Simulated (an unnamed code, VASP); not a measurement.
One calculation of Sr, two programs

```
Sr
1.0
     0.00000    2.90289    2.90289
     2.90289    0.00000    2.90289
     2.90289    2.90289    0.00000
Sr
1
Direct
  0.00000 0.00000 0.00000
```

Alike in both runs: task relaxation of cell and atoms; functional LDA; k mesh 13 × 13 × 13; occupations fermi-dirac, width 0.05 eV; no spin polarisation.

|  | VASP | unnamed code |
| --- | --- | --- |
| version | VASP 6.6.1 | unnamed code |
| potentials or method | VASP PAW LDA potentials, release 64 (Sr_sv) | PAW with the unnamed code's default frozen-core files, scalar-relativistic |
| plane-wave cutoff (eV) | 600 | 420 |
| valence electrons in the cell | 10 | 10 |

```csv
,VASP,unnamed code,unnamed code less VASP
relaxed volume (Å³/atom),48.58,48.59,+0.007
relaxed length of the cell vector where the two differ most in proportion (Å),4.096,4.096,+0.0002
```

LDA's correlation is that of Perdew and Zunger in VASP and of Perdew and Wang (1992) in the unnamed code.

How long it took:

|  | VASP | unnamed code |
| --- | --- | --- |
| wall time | not given | 7 s |
| run on | 1 core | 1 thread |
| processor | virtual AMD Turin | Arm Neoverse V2 |
| launch command | `mpirun -np 1 vasp_std > vasp.out` | `dft run input.yaml --threads 1 --pin off --max-ram 2048MiB --backend cpu --events-out ev --progress --plain --runs-dir out` |

Each time is that of a single run on a shared host, so it is rough. The unnamed code's time covers its whole relaxation, of 4 steps. The unnamed code was a development build. These times show the scale of the cost.
